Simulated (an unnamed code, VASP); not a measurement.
# Na: VASP beside the unnamed code

```
Na
1.0
     3.92347    0.00000    0.00000
    -1.96174    3.39783    0.00000
     0.00000    0.00000    6.40737
Na
2
Direct
  0.33333 0.66667 0.25000
  0.66667 0.33333 0.75000
```

Alike in both runs: task single point; functional RPBE; k mesh 11 × 11 × 6; occupations fermi-dirac, width 0.1 eV; no spin polarisation.

|  | VASP | unnamed code |
| --- | --- | --- |
| version | VASP 6.6.1 | unnamed code |
| potentials or method | VASP PAW PBE potentials, release 64 (Na_pv) | plane waves (420 eV) with PAW, scalar-relativistic |
| plane-wave cutoff (eV) | 520 | 420 |
| valence electrons in the cell | 14 | 18 |

VASP gave:

* pressure (GPa): -0.5
* traceless stress, the component that is largest in VASP (GPa): 0.07

Task: Estimate the unnamed code's values.

Result: Pressure (GPa): -0.4; traceless stress, the component that is largest in VASP (GPa): 0.07.

VASP's potentials were made for PBE, not for RPBE. The functional is the same, so the differences come from potentials, cutoffs and numerics. VASP's potentials hold 14 valence electrons a cell and the unnamed code's 18, so a difference there can come from the potentials and not from the codes.

Time and hardware:

|  | VASP | unnamed code |
| --- | --- | --- |
| wall time | not given | 1.2 s |
| run on | 1 core | 2 threads |
| processor | Intel Xeon 6975P-C (Granite Rapids) | Arm Neoverse V2 |
| launch command | `mpirun -np 1 vasp_std > vasp.out` | not recorded |

Each run was timed once on a host shared with other jobs, which can slow it. A run may also have computed things that aren't shown. The unnamed code was a development build.
